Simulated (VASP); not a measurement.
Here is a VASP 6.6.1 calculation.

Contents of INCAR:

```
SYSTEM = SiO2
PREC = Accurate
ENCUT = 600
EDIFF = 1E-6
ISMEAR = 0
SIGMA = 0.05
LREAL = .False.
LASPH = .True.
NELM = 120
ALGO = Normal
ISIF = 2
LWAVE = .False.
LCHARG = .False.
GGA = PS
NBANDS = 34
GGA_COMPAT = .False.
```

Contents of KPOINTS:

```
regular mesh
0
Gamma
  6 6 4
  0 0 0
```

POSCAR

```
SiO2
1.0
    5.0797170108      0.0000000000      0.0000000000
   -2.5398585054      4.3991639754      0.0000000000
    0.0000000000      0.0000000000      5.5590141059
Si O
3 6
Direct
    0.4933197724      0.0000000000      0.0000000000
    0.5066802276      0.5066802276      0.3333333333
    0.0000000000      0.4933197724      0.6666666667
    0.4154623971      0.2220370657      0.1549734527
    0.2220370657      0.4154623971      0.5116932140
    0.7779629343      0.1934253313      0.8216401193
    0.5845376029      0.8065746687      0.1783598807
    0.8065746687      0.5845376029      0.4883067860
    0.1934253313      0.7779629343      0.8450265473
```

Potentials or basis: VASP PAW PBE potentials, release 64 (Si, O).

Launch:

```sh
$ cat potpaw_PBE.64/Si/POTCAR potpaw_PBE.64/O/POTCAR > POTCAR
$ mpirun -np 1 vasp_std > vasp.out
```

Estimate the largest force.

0.030 eV/Å.

What does it give for the band gap on the k mesh?

5.54 eV, indirect (least direct gap 5.75 eV).

Estimate the pressure.

-0.4 GPa.

Forces on the atoms (eV/Å):
```
Si  -0.016  0.000  0.000
Si   0.008  0.014  0.000
Si   0.008 -0.014  0.000
O    0.015  0.024 -0.009
O    0.014  0.025  0.009
O   -0.028  0.000 -0.009
O   -0.028  0.000  0.009
O    0.014 -0.025 -0.009
O    0.015 -0.024  0.009
```

Caveat: the cell differs from its parent crystal (mode 1 (-64.3 1/cm) frozen in, largest displacement +0.098 Å); the PAW data sets were made with another functional, which shifts forces and pressure a little. A k mesh can miss the band edges.

Cost: the PBEsol single point behind this (9 atoms in its input) took 2.4 min of wall time on one MPI rank of Intel Xeon 6975P-C. The host was shared, so the time is rough.
